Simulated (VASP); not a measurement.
A run of VASP 6.6.1:

The input INCAR:

```
SYSTEM = Zn
ALGO     = Normal         ! electronic algorithm
DIPOL    = 0.5 0.5 0.500
EDIFF    = 1E-6           ! SCF threshold, eV
ENCUT    = 400            ! plane-wave cutoff, eV
GGA      = PE             ! functional
GGA_COMPAT= .False.      
IDIPOL   = 3            
ISIF     = 2              ! what is computed and relaxed
ISMEAR   = -1             ! smearing method
LASPH    = .True.         ! aspherical terms in the spheres
LCHARG   = .True.         ! write CHGCAR
LDIPOL   = .True.       
LELF     = .True.         ! ELF
LREAL    = .False.        ! projectors in reciprocal space
LVACPOTAV= .True.       
LVHAR    = .True.       
LWAVE    = .False.        ! write WAVECAR
NBANDS   = 12             ! bands
NELM     = 120            ! most SCF steps
NELMDL   = -8           
PREC     = Accurate       ! precision mode
SIGMA    = 0.03           ! smearing width, eV
```

File KPOINTS:

```
k-points
0
Gamma
  15 15 1
  0 0 0
```

The input POSCAR:

```
Zn
1.0
    2.6314776513      0.0000000000      0.0000000000
   -1.3157388257      2.2789264955      0.0000000000
    0.0000000000      0.0000000000     16.0000000000
Zn
1
Direct
    0.0000000000      0.0000000000      0.5000000000
```

Potentials or basis: VASP PAW PBE potentials, release 64 (Zn).

Launch:

```sh
$ cat potpaw_PBE.64/Zn/POTCAR > POTCAR
$ mpirun -np 1 vasp_std > vasp.out
```

Hardware: 1 thread of Intel(R) Xeon(R) 6975P-C (Granite Rapids), on a shared host.

**Question.** Estimate the wall time of this run.

**Answer.** Wall time 17 s on 1 thread of Intel(R) Xeon(R) 6975P-C (Granite Rapids), with other jobs on the host, peak memory 0.18 GiB. Counts: scf iterations 21, k points 27.
